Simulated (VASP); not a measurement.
Set up this calculation in VASP 6.6.1, as the native input.

```
Task                   : single point
Functional             : PBE
Potentials or basis    : VASP PAW PBE potentials, release 64 (Li_sv)
Cutoff                 : 650 eV
k mesh                 : 6 × 6 × 6
Occupations            : gaussian, width 0.1 eV
Spin                   : no spin polarisation
Dipole correction      : no
Further INCAR settings : ALGO = Normal; EDIFF = 1e-06; NBANDS = 8
```

The structure of Li lies in POSCAR:

```
Li
1.0
    0.0000000000      4.1448040000      4.1448040000
    4.1448040000      0.0000000000      4.1448040000
    4.1448040000      4.1448040000      0.0000000000
Li
1
Direct
    0.5000000000      0.5000000000      0.5000000000
```

The input as run:

INCAR

```
ALGO     = Normal         # electronic algorithm
EDIFF    = 1E-6           # SCF threshold, eV
ENCUT    = 650            # plane-wave cutoff, eV
GGA      = PE             # functional
GGA_COMPAT= F            
ISIF     = 2              # what is computed and relaxed
ISMEAR   = 0              # smearing method
LASPH    = T              # aspherical terms in the spheres
LCHARG   = F              # write CHGCAR
LREAL    = F              # projectors in reciprocal space
LWAVE    = F              # write WAVECAR
NBANDS   = 8              # bands
NELM     = 120            # most SCF steps
PREC     = Accurate       # precision mode
SIGMA    = 0.1            # smearing width, eV
```

KPOINTS

```
k-points
0
Gamma
  6 6 6
```

Potentials or basis: VASP PAW PBE potentials, release 64 (Li_sv).

Command:

```console
$ cat potpaw_PBE.64/Li_sv/POTCAR > POTCAR
$ mpirun -np 1 vasp_std > vasp.out
```

It gave:

The pressure is -0.9 GPa. The band gap on the k mesh is zero (an odd number of electrons rules out a gap without spin polarisation).

Wall time 45 s on 1 thread of Intel Xeon 8259CL, with other jobs on the host, peak memory 0.29 GiB.
